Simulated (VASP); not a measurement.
Wanted: the native input for a VASP 6.6.1 run.

* Task: single point
* Functional: PBEsol
* Dispersion: D3(BJ)
* Potentials or basis: VASP PAW PBE potentials, release 64 (Sn_d, O)
* Cutoff: 520 eV
* k mesh: 12 × 12 × 4
* Occupations: gaussian, width 0.05 eV
* Spin: no spin polarisation
* Dipole correction: no
* Further INCAR settings: ALGO = Normal; EDIFF = 1e-07; NBANDS = 35

The structure of SnO2 lies in POSCAR:

```
SnO2
1.0
    3.1779419946      0.0000000000      0.0000000000
   -1.5889709973      2.7521784991      0.0000000000
    0.0000000000      0.0000000000     10.1134263721
Sn O
2 4
Direct
   -0.0649382444      0.0000000000      0.5000000000
    0.0649382444      0.0000000000      0.0000000000
    0.6008064337      0.3333333333      0.4003665319
    0.7325268996      0.3333333333      0.0996334681
    0.2674731004      0.6666666667      0.5996334681
    0.3991935663      0.6666666667      0.9003665319
```

This cell differs from its parent crystal: atoms displaced along a vibrational mode.

One way to write it, as run:

INCAR

```
ALGO = Normal
EDIFF = 1E-7
ENCUT = 520
GGA = PS
ISIF = 2
ISMEAR = 0
IVDW = 12
LASPH = True
LCHARG = False
LREAL = False
LWAVE = False
NBANDS = 35
NELM = 60
PREC = Accurate
SIGMA = 0.05
```

KPOINTS

```
k-points
0
Gamma
  12 12 4
```

Potentials or basis: VASP PAW PBE potentials, release 64 (Sn_d, O).

Launch:

```console
$ cat potpaw_PBE.64/Sn_d/POTCAR potpaw_PBE.64/O/POTCAR > POTCAR
$ mpirun -np 1 vasp_std > vasp.out
```

Results of the run:

* Pressure: 0.6 GPa
* Largest force: 0.073 eV/Å
* Band gap on the k mesh: 2.16 eV (least direct gap 2.56 eV)
* Dispersion energy per atom: -0.154 eV

Caveat: the cell differs from its parent crystal (atoms displaced along a vibrational mode); the PAW data sets were made with another functional, which shifts forces and pressure a little; spin-orbit coupling is left out, which moves the levels of the heavy elements.

It took 3.2 min on 1 thread of Intel(R) Xeon(R) Platinum 8488C (Sapphire Rapids), with other jobs on the host, peak memory 0.43 GiB.
